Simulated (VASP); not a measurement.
# BaZrO3 (Pm-3m) in VASP: notebook

Runs on BaZrO3. Level: LDA. Tasks: single point.

Everything below comes from runs of VASP 6.6.1. Logs are shortened: lines on timing, memory, paths and dates and some standing lists are left out, and cuts for length are marked.

**1. The cell of the first run**

Symmetry: Pm-3m, No. 221, cubic system. The conventional cell has a = 4.063 Å, b = 4.063 Å, c = 4.063 Å, α = 90.00°, β = 90.00°, γ = 90.00°. Ba (site symmetry m-3m) has 12 O at 2.87 Å and 8 Zr at 3.52 Å within 3.8 Å. Within 2.7 Å of Zr (site symmetry m-3m) lie 6 O at 2.03 Å. O (site symmetry 4/mmm) has 2 Zr at 2.03 Å within 2.7 Å.

**2. Single point, LDA (13.41 Å³/atom)**

INCAR reads:

```
PREC = Accurate
ENCUT = 600
EDIFF = 1E-6
ISMEAR = 0
SIGMA = 0.02
LREAL = F
LASPH = T
NELM = 120
ALGO = Normal
ISIF = 2
LWAVE = F
LCHARG = F
GGA = CA
NBANDS = 28
GGA_COMPAT = F
```

KPOINTS reads:

```
regular mesh
0
Gamma
  6 6 6
```

POSCAR reads:

```
BaZrO3
1.0
    4.0628550178      0.0000000000      0.0000000000
    0.0000000000      4.0628550178      0.0000000000
    0.0000000000      0.0000000000      4.0628550178
Ba Zr O
1 1 3
Direct
    0.0000000000      0.0000000000      0.0000000000
    0.5000000000      0.5000000000      0.5000000000
    0.5000000000      0.0000000000      0.5000000000
    0.5000000000      0.5000000000      0.0000000000
    0.0000000000      0.5000000000      0.5000000000
```

Potentials or basis: VASP PAW LDA potentials, release 64 (Ba_sv, Zr_sv, O).

On the command line:

```console
$ cat potpaw_LDA.64/Ba_sv/POTCAR potpaw_LDA.64/Zr_sv/POTCAR potpaw_LDA.64/O/POTCAR > POTCAR
$ mpirun -np 1 vasp_std > vasp.out
```

OUTCAR:

```text
PREC = Accurate
   ENCUT = 600
   EDIFF = 1E-6
   ISMEAR = 0
   LREAL = F
   LASPH = T
   NELM = 120
   ISIF = 2
   GGA = CA

 ion  position               nearest neighbor table
   1  0.000  0.000  0.000-   3 2.87   4 2.87   5 2.87   3 2.87   5 2.87   4 2.87   5 2.87   5 2.87
                             3 2.87   4 2.87   3 2.87   4 2.87   2 3.52   2 3.52   2 3.52   2 3.52
   2  0.500  0.500  0.500-   3 2.03   4 2.03   5 2.03   4 2.03   3 2.03   5 2.03   1 3.52   1 3.52
                             1 3.52   1 3.52   1 3.52   1 3.52   1 3.52   1 3.52
   3  0.500  0.000  0.500-   2 2.03   2 2.03   1 2.87   1 2.87   1 2.87   1 2.87
   4  0.500  0.500  0.000-   2 2.03   2 2.03   1 2.87   1 2.87   1 2.87   1 2.87
   5  0.000  0.500  0.500-   2 2.03   2 2.03   1 2.87   1 2.87   1 2.87   1 2.87

  LATTYP: Found a simple cubic cell.
 ALAT       =     4.0628550178

  Lattice vectors:

 A1 = (   4.0628550178,   0.0000000000,   0.0000000000)
 A2 = (   0.0000000000,   4.0628550178,   0.0000000000)
 A3 = (   0.0000000000,   0.0000000000,   4.0628550178)

Analysis of symmetry for initial positions (statically):
=====================================================================
 Subroutine PRICEL returns:
 Original cell was already a primitive cell.

 Routine SETGRP: Setting up the symmetry group for a
 simple cubic supercell.

 Subroutine GETGRP returns: Found 48 space group operations
 (whereof 48 operations were pure point group operations)
 out of a pool of 48 trial point group operations.

The static configuration has the point symmetry O_h .

Analysis of symmetry for dynamics (positions and initial velocities):
=====================================================================
 Subroutine PRICEL returns:
 Original cell was already a primitive cell.

 Routine SETGRP: Setting up the symmetry group for a
 simple cubic supercell.

 Subroutine GETGRP returns: Found 48 space group operations
 (whereof 48 operations were pure point group operations)
 out of a pool of 48 trial point group operations.

The dynamic configuration has the point symmetry O_h .

 Subroutine INISYM returns: Found 48 space group operations
 (whereof 48 operations are pure point group operations),
 and found     1 'primitive' translations

----------------------------------------------------------------------------------------

                                     Primitive cell

  volume of cell :      67.0647

  direct lattice vectors                    reciprocal lattice vectors
     4.062855018  0.000000000  0.000000000     0.246132337  0.000000000  0.000000000
     0.000000000  4.062855018  0.000000000     0.000000000  0.246132337  0.000000000
     0.000000000  0.000000000  4.062855018     0.000000000  0.000000000  0.246132337

  length of vectors
     4.062855018  4.062855018  4.062855018     0.246132337  0.246132337  0.246132337

  position of ions in fractional coordinates (direct lattice)
     0.000000000  0.000000000  0.000000000
     0.500000000  0.500000000  0.500000000
     0.500000000  0.000000000  0.500000000
     0.500000000  0.500000000  0.000000000
     0.000000000  0.500000000  0.500000000

  ion indices of the primitive-cell ions
   primitive index   ion index
                 1           1
                 2           2
                 3           3
                 4           4
                 5           5

----------------------------------------------------------------------------------------

 KPOINTS: regular mesh

Automatic generation of k-mesh.
 Grid dimensions read from file:
 generate k-points for:    6    6    6

 Generating k-lattice:

  Cartesian coordinates                     Fractional coordinates (reciprocal lattice)
     0.041022056  0.000000000  0.000000000     0.166666667  0.000000000  0.000000000
     0.000000000  0.041022056  0.000000000     0.000000000  0.166666667  0.000000000
     0.000000000  0.000000000  0.041022056     0.000000000  0.000000000  0.166666667

  Length of vectors
     0.041022056  0.041022056  0.041022056

  Shift w.r.t. Gamma in fractional coordinates (k-lattice)
     0.000000000  0.000000000  0.000000000

 Subroutine IBZKPT returns following result:
 ===========================================

 Found     20 irreducible k-points:

 Following reciprocal coordinates:
            Coordinates               Weight
  0.000000  0.000000  0.000000      1.000000
  0.166667  0.000000  0.000000      6.000000
  0.333333  0.000000  0.000000      6.000000
  0.500000  0.000000  0.000000      3.000000
  0.166667  0.166667  0.000000     12.000000
  0.333333  0.166667  0.000000     24.000000
[... 12 lines left out ...]
  0.500000  0.500000  0.333333      6.000000
  0.500000  0.500000  0.500000      1.000000
   k-points           NKPTS =     20   k-points in BZ     NKDIM =     20   number of bands    NBANDS=     28
   number of dos      NEDOS =    301   number of ions     NIONS =      5
   total plane-waves  NPLWV =  32768
   dimension x,y,z NGX =    32 NGY =   32 NGZ =   32
   dimension x,y,z NGXF=    64 NGYF=   64 NGZF=   64
   ions per type =               1   1   3
   NGX,Y,Z   is equivalent  to a cutoff of  13.09, 13.09, 13.09 a.u.
   NGXF,Y,Z  is equivalent  to a cutoff of  26.19, 26.19, 26.19 a.u.
 SYSTEM =  unknown system
   PREC   = accura    normal or accurate (medium, high low for compatibility)
   ISTART =      0    job   : 0-new  1-cont  2-samecut
   ICHARG =      2    charge: 1-file 2-atom 10-const
   ISPIN  =      1    spin polarized calculation?
   LNONCOLLINEAR =      F non collinear calculations
   LSORBIT =      F    spin-orbit coupling
   LASPH  =      T    aspherical Exc in radial PAW
   ENCUT  =  600.0 eV  44.10 Ry    6.64 a.u.   8.11  8.11  8.11*2*pi/ulx,y,z
   NELM   =    120;   NELMIN=  2; NELMDL= -5     # of ELM steps
   EDIFF  = 0.1E-05   stopping-criterion for ELM
   LREAL  =      F    real-space projection
   EDIFFG = 0.1E-04   stopping-criterion for IOM
   NSW    =      0    number of steps for IOM
   IBRION =     -1    ionic relax: 0-MD 1-quasi-New 2-CG
   NFREE  =      0    steps in history (QN), initial steepest desc. (CG)
   ISIF   =      2    stress and relaxation
   ISYM   =      2    0-nonsym 1-usesym 2-fastsym
   POTIM  = 0.5000    time-step for ionic-motion
   TEBEG  =    0.0;   TEEND  =   0.0 temperature during run
   PSTRESS=    0.0 pullay stress
   NELECT =      40.0000    total number of electrons
   NUPDOWN=      -1.0000    fix difference up-down
   EMIN   =  10.00;   EMAX   =-10.00  energy-range for DOS
   EFERMI =   0.00;   METHOD = LEGACY
   ISMEAR =     0;   SIGMA  =   0.02  broadening in eV -4-tet -1-fermi 0-gaus
   EFERMI_NEDOS =   21; number of points for ismear=-14 and -15
   IALGO  =     38    algorithm
   IMIX   =      4    mixing-type and parameters
     AMIX     =   0.40;   BMIX     =  1.00
     AMIX_MAG =   1.60;   BMIX_MAG =  1.00
  volume/ion in A,a.u.               =      13.41        90.51
  Fermi-wavevector in a.u.,A,eV,Ry     =   1.378045  2.604128 25.837585  1.899009
  Thomas-Fermi vector in A             =   2.503143
   LORBIT       =      0    0 simple, 1 ext, 2 COOP (PROOUT), +10 PAW based schemes
   GGA     = CA    functional components
   LHFCALC =     F    Hartree Fock is set to
   AEXX    =    0.0000 exact exchange contribution
   IVDW    =     0    specifies the selected vdW correction
   LEPSILON=     F    determine dielectric tensor
   LRPA    =     F    only Hartree local field effects (RPA)
 non-spin polarized calculation
 Gauss-broadening in eV      SIGMA  =   0.02
  energy-cutoff  :      600.00
  volume of cell :       67.06
 maximum number of plane-waves:      2272
   NGX = 17   NGY = 17   NGZ = 17

 number of electron      40.0000018 magnetization

 Free energy of the ion-electron system (eV)
  ---------------------------------------------------
  ext. energy  EPLUGINS =         0.00000000
  ---------------------------------------------------
  free energy    TOTEN  =       -45.53887055 eV

  energy without entropy =      -45.53887055  energy(sigma->0) =      -45.53887055

 E-fermi :   4.2983     XC(G=0): -11.7033

 val. band max:        4.1777837713   @ k =   0.5000   0.5000   0.5000
 cond. band min:       7.4247334159   @ k =   0.0000   0.0000   0.0000
 fundamental gap:      3.2469496446
 Fermi energy:         4.2983349529

 k-point     1 :       0.0000    0.0000    0.0000
  band No.  band energies     occupation
      1     -41.9146      2.00000
      2     -20.7042      2.00000
      3     -20.4010      2.00000
      4     -20.4010      2.00000
      5     -20.4010      2.00000
      6     -12.0212      2.00000
[... 20 lines left out ...]
     27      12.7120      0.00000
     28      12.7120      0.00000

 k-point     2 :       0.1667    0.0000    0.0000
  band No.  band energies     occupation
      1     -41.9131      2.00000
      2     -20.7909      2.00000
      3     -20.3979      2.00000
      4     -20.3979      2.00000
      5     -20.3873      2.00000
      6     -12.0763      2.00000
[... 20 lines left out ...]
     27      12.7165      0.00000
     28      12.9116      0.00000

 k-point     3 :       0.3333    0.0000    0.0000
  band No.  band energies     occupation
      1     -41.9101      2.00000
      2     -20.9626      2.00000
      3     -20.3918      2.00000
      4     -20.3918      2.00000
      5     -20.3495      2.00000
      6     -12.2691      2.00000
[... 20 lines left out ...]
     27      12.7223      0.00000
     28      12.9172      0.00000

 k-point     4 :       0.5000    0.0000    0.0000
  band No.  band energies     occupation
      1     -41.9086      2.00000
      2     -21.0453      2.00000
      3     -20.3887      2.00000
      4     -20.3887      2.00000
      5     -20.3283      2.00000
      6     -12.3665      2.00000
[... 20 lines left out ...]
     27      12.7213      0.00000
     28      13.2942      0.00000

 k-point     5 :       0.1667    0.1667    0.0000
  band No.  band energies     occupation
      1     -41.9116      2.00000
      2     -20.8124      2.00000
      3     -20.5005      2.00000
      4     -20.3949      2.00000
      5     -20.3388      2.00000
      6     -12.0323      2.00000
[... 20 lines left out ...]
     27      12.8343      0.00000
     28      13.1827      0.00000

 k-point     6 :       0.3333    0.1667    0.0000
  band No.  band energies     occupation
      1     -41.9086      2.00000
      2     -20.9239      2.00000
      3     -20.5213      2.00000
      4     -20.3890      2.00000
      5     -20.3451      2.00000
      6     -12.1254      2.00000
[... 339 lines left out ...]
      5     -20.4537      2.00000
      6     -11.0557      2.00000
[... 20 lines left out ...]
     27      12.9699      0.00000
     28      12.9699      0.00000

 k-point    18 :       0.5000    0.3333    0.3333
  band No.  band energies     occupation
      1     -41.8998      2.00000
      2     -20.7949      2.00000
      3     -20.6756      2.00000
      4     -20.6714      2.00000
      5     -20.4912      2.00000
      6     -10.9863      2.00000
[... 20 lines left out ...]
     27      12.9842      0.00000
     28      13.7410      0.00000

 k-point    19 :       0.5000    0.5000    0.3333
  band No.  band energies     occupation
      1     -41.8984      2.00000
      2     -20.7633      2.00000
      3     -20.7633      2.00000
      4     -20.6694      2.00000
      5     -20.5054      2.00000
      6     -10.8575      2.00000
[... 20 lines left out ...]
     27      13.2749      0.00000
     28      14.1327      0.00000

 k-point    20 :       0.5000    0.5000    0.5000
  band No.  band energies     occupation
      1     -41.8969      2.00000
      2     -20.7587      2.00000
      3     -20.7587      2.00000
      4     -20.7587      2.00000
      5     -20.4906      2.00000
      6     -10.4503      2.00000
[... 20 lines left out ...]
     27      13.9834      0.00000
     28      13.9834      0.00000

------------------------ aborting loop because EDIFF is reached ----------------------------------------

  FORCE on cell =-STRESS in cart. coord.  units (eV):
  Direction    XX          YY          ZZ          XY          YZ          ZX
  --------------------------------------------------------------------------------------
  -------------------------------------------------------------------------------------
  Total        5.9172988      5.9172988      5.9172988     -0.0000000     -0.0000000      0.0000000
  in kB      141.3644167    141.3644167    141.3644167     -0.0000000     -0.0000000      0.0000000
  external PRESSURE =     141.3644167 kB  Pullay stress =       0.0000000 kB

 VOLUME and BASIS-vectors are now :
 -----------------------------------------------------------------------------
  energy-cutoff  :      600.00
  volume of cell :       67.06
      direct lattice vectors                 reciprocal lattice vectors
     4.062855018  0.000000000  0.000000000     0.246132337  0.000000000  0.000000000
     0.000000000  4.062855018  0.000000000     0.000000000  0.246132337  0.000000000
     0.000000000  0.000000000  4.062855018     0.000000000  0.000000000  0.246132337

 POSITION                                       TOTAL-FORCE (eV/Angst)
 -----------------------------------------------------------------------------------
      0.00000      0.00000      0.00000         0.000000      0.000000      0.000000
      2.03143      2.03143      2.03143         0.000000      0.000000      0.000000
      2.03143      0.00000      2.03143         0.000000      0.000000      0.000000
      2.03143      2.03143      0.00000         0.000000      0.000000      0.000000
      0.00000      2.03143      2.03143         0.000000      0.000000      0.000000
 -----------------------------------------------------------------------------------
    total drift:                                0.000000     -0.000000     -0.000000

  FREE ENERGIE OF THE ION-ELECTRON SYSTEM (eV)
  ---------------------------------------------------
  free  energy   TOTEN  =       -45.5388705477 eV

  energy  without entropy=      -45.5388705477  energy(sigma->0) =      -45.53887055
```

It used 21 s of CPU time on 1 thread of Intel(R) Xeon(R) Processor (Emerald Rapids) (shared host).

Results:

```
Free energy            : -45.5389 eV
Pressure               : 14.1 GPa
Band gap on the k mesh : 3.25 eV (least direct gap 3.32 eV)
```

Levels at points of the mesh, in eV from the valence-band top:
```tsv
k point	band 17	band 18	band 19	band 20	band 21	band 22	band 23	band 24
(0.00, 0.00, 0.00)	-1.15	-0.08	-0.08	-0.08	3.25	3.25	3.25	4.62
(0.50, 0.00, 0.00)	-1.89	-1.89	-0.26	-0.26	3.80	6.28	6.28	6.69
(0.50, 0.50, 0.00)	-0.91	-0.91	-0.51	-0.09	6.23	6.23	6.90	7.05
(0.50, 0.50, 0.50)	-2.57	0.00	0.00	0.00	6.29	6.29	6.29	7.80
```

Caveat: the cell stands under pressure; spin-orbit coupling is left out, which moves the levels of the heavy elements. A k mesh can miss the band edges.

**3. Single point, LDA (15.55 Å³/atom)**

This run uses another cell than the first one, of 15.55 Å³/atom.

INCAR reads:

```
SYSTEM = BaZrO3
ALGO = Normal ; EDIFF = 1E-6
ENCUT = 600 ; GGA_COMPAT = .False.
ISIF = 2 ; ISMEAR = 0
LASPH = .True. ; LCHARG = .False.
LREAL = .False. ; LWAVE = .False.
NBANDS = 28 ; NELM = 120
PREC = Accurate ; SIGMA = 0.02
```

KPOINTS reads:

```
k-points
0
Gamma
  6 6 6
  0 0 0
```

POSCAR, as its differences from that of step 2:

```diff
@@ -2,5 +2,5 @@
 1.0
-    4.0628550178      0.0000000000      0.0000000000
-    0.0000000000      4.0628550178      0.0000000000
-    0.0000000000      0.0000000000      4.0628550178
+    4.2683911063      0.0000000000      0.0000000000
+    0.0000000000      4.2683911063      0.0000000000
+    0.0000000000      0.0000000000      4.2683911063
 Ba Zr O
```

Potentials or basis: VASP PAW LDA potentials, release 64 (Ba_sv, Zr_sv, O).

On the command line:

```console
$ cat potpaw_LDA.64/Ba_sv/POTCAR potpaw_LDA.64/Zr_sv/POTCAR potpaw_LDA.64/O/POTCAR > POTCAR
$ mpirun -np 1 vasp_std > vasp.out
```

OUTCAR:

```text
SYSTEM = BaZrO3
   EDIFF = 1E-6
   ENCUT = 600
   ISIF = 2
   ISMEAR = 0
   LASPH = .True.
   LREAL = .False.
   NELM = 120
   PREC = Accurate

 ion  position               nearest neighbor table
   1  0.000  0.000  0.000-   3 3.02   4 3.02   5 3.02   3 3.02   5 3.02   4 3.02   5 3.02   5 3.02
                             3 3.02   4 3.02   3 3.02   4 3.02   2 3.70   2 3.70   2 3.70   2 3.70
   2  0.500  0.500  0.500-   3 2.13   4 2.13   5 2.13   4 2.13   3 2.13   5 2.13   1 3.70   1 3.70
                             1 3.70   1 3.70   1 3.70   1 3.70   1 3.70   1 3.70
   3  0.500  0.000  0.500-   2 2.13   2 2.13   1 3.02   1 3.02   1 3.02   1 3.02
   4  0.500  0.500  0.000-   2 2.13   2 2.13   1 3.02   1 3.02   1 3.02   1 3.02
   5  0.000  0.500  0.500-   2 2.13   2 2.13   1 3.02   1 3.02   1 3.02   1 3.02

  LATTYP: Found a simple cubic cell.
 ALAT       =     4.2683911063

  Lattice vectors:

 A1 = (   4.2683911063,   0.0000000000,   0.0000000000)
 A2 = (   0.0000000000,   4.2683911063,   0.0000000000)
 A3 = (   0.0000000000,   0.0000000000,   4.2683911063)

Analysis of symmetry for initial positions (statically):
=====================================================================
[... 177 lines left out ...]
 cond. band min:       6.0350899331   @ k =   0.0000   0.0000   0.0000
 fundamental gap:      2.9545063196
 Fermi energy:         3.2270594224

 k-point     1 :       0.0000    0.0000    0.0000
  band No.  band energies     occupation
      1     -43.9130      2.00000
      2     -22.2173      2.00000
      3     -22.1789      2.00000
      4     -22.1789      2.00000
      5     -22.1789      2.00000
      6     -12.8781      2.00000
[... 609 lines left out ...]
     27      11.9005      0.00000
     28      11.9005      0.00000

------------------------ aborting loop because EDIFF is reached ----------------------------------------

  FORCE on cell =-STRESS in cart. coord.  units (eV):
  Direction    XX          YY          ZZ          XY          YZ          ZX
  --------------------------------------------------------------------------------------
  -------------------------------------------------------------------------------------
  Total       -5.6181053     -5.6181053     -5.6181053      0.0000000      0.0000000     -0.0000000
  in kB     -115.7464929   -115.7464929   -115.7464929      0.0000000      0.0000000     -0.0000000
  external PRESSURE =    -115.7464929 kB  Pullay stress =       0.0000000 kB

 VOLUME and BASIS-vectors are now :
 -----------------------------------------------------------------------------
  energy-cutoff  :      600.00
  volume of cell :       77.77
      direct lattice vectors                 reciprocal lattice vectors
     4.268391106  0.000000000  0.000000000     0.234280312  0.000000000  0.000000000
     0.000000000  4.268391106  0.000000000     0.000000000  0.234280312  0.000000000
     0.000000000  0.000000000  4.268391106     0.000000000  0.000000000  0.234280312

 POSITION                                       TOTAL-FORCE (eV/Angst)
 -----------------------------------------------------------------------------------
      0.00000      0.00000      0.00000         0.000000      0.000000      0.000000
      2.13420      2.13420      2.13420         0.000000      0.000000      0.000000
      2.13420      0.00000      2.13420         0.000000      0.000000      0.000000
      2.13420      2.13420      0.00000         0.000000      0.000000      0.000000
      0.00000      2.13420      2.13420         0.000000      0.000000      0.000000
 -----------------------------------------------------------------------------------
    total drift:                                0.000000      0.000000      0.000000

  FREE ENERGIE OF THE ION-ELECTRON SYSTEM (eV)
  ---------------------------------------------------
  free  energy   TOTEN  =       -45.5311343862 eV

  energy  without entropy=      -45.5311343862  energy(sigma->0) =      -45.53113439
```

stdout:

```text
POSCAR found type information on POSCAR BaZrO
 POSCAR found :  3 types and       5 ions
 scaLAPACK will be used
 LDA part: xc-table for (Slater(with rela. corr.)+CA(PZ))
 , standard interpolation
 POSCAR, INCAR and KPOINTS ok, starting setup
 FFT: planning ... GRIDC
 FFT: planning ... GRID_SOFT
 FFT: planning ... GRID
 WAVECAR not read
 entering main loop
```

Run time: 65 s. Hardware: 1 thread of Intel Xeon 8481C, shared host; peak memory 0.21 GiB.

What came out:

| Property | Result |
| --- | --- |
| Free energy | -45.5311 eV |
| Pressure | -11.6 GPa |
| Band gap on the k mesh | 2.95 eV (least direct gap 3.23 eV) |

Caveat: the cell stands under tension; spin-orbit coupling is left out, which moves the levels of the heavy elements.
